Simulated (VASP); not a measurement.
Wanted: the native input for a VASP 6.6.1 run.

* Task: single point
* Functional: PBEsol
* Potentials or basis: VASP PAW PBE potentials, release 64 (Zr_sv, B)
* Cutoff: 520 eV
* k mesh: 16 × 16 × 12
* Occupations: gaussian, width 0.1 eV
* Spin: no spin polarisation
* Dipole correction: no
* Further INCAR settings: ALGO = Normal; EDIFF = 1e-06; NBANDS = 23

The structure of ZrB lies in POSCAR:

```
ZrB
1.0
    2.5769687060      2.5769687060      0.0000000000
   -2.5769687060      2.5769687060      0.0000000000
    0.0000000000      0.0000000000      4.7703686815
Zr B
2 2
Direct
    0.0000000000      0.0000000000      0.0000000000
    0.5000000000      0.5000000000      0.5000000000
    0.5000000000      0.5000000000      0.0000000000
    0.0000000000      0.0000000000      0.5000000000
```

This cell differs from its parent crystal: biaxial strain in the a-b plane: +6.0 %, then relaxed in part.

One way to write it, as run:

INCAR

```
ALGO = Normal
EDIFF = 1E-6
ENCUT = 520
GGA = PS
ISIF = 2
ISMEAR = 0
LASPH = T
LCHARG = F
LREAL = F
LWAVE = F
NBANDS = 23
NELM = 60
PREC = Accurate
SIGMA = 0.1
```

KPOINTS

```
k-points
0
Gamma
  16 16 12
```

Potentials or basis: VASP PAW PBE potentials, release 64 (Zr_sv, B).

Command:

```bash
$ cat potpaw_PBE.64/Zr_sv/POTCAR potpaw_PBE.64/B/POTCAR > POTCAR
$ mpirun -np 1 vasp_std > vasp.out
```

It gave:

The pressure is -12.1 GPa and the band gap on the k mesh is zero (bands 15 and 16 overlap by 3.12 eV).

Caveat: the cell differs from its parent crystal (biaxial strain in the a-b plane: +6.0 %, then relaxed in part); the stress differs along the axes, from -18 to 0 GPa; the PAW data sets were made with another functional, which shifts forces and pressure a little.

It took 2.4 min on 1 thread of Intel(R) Xeon(R) 6975P-C (Granite Rapids), on a shared host, peak memory 0.47 GiB.
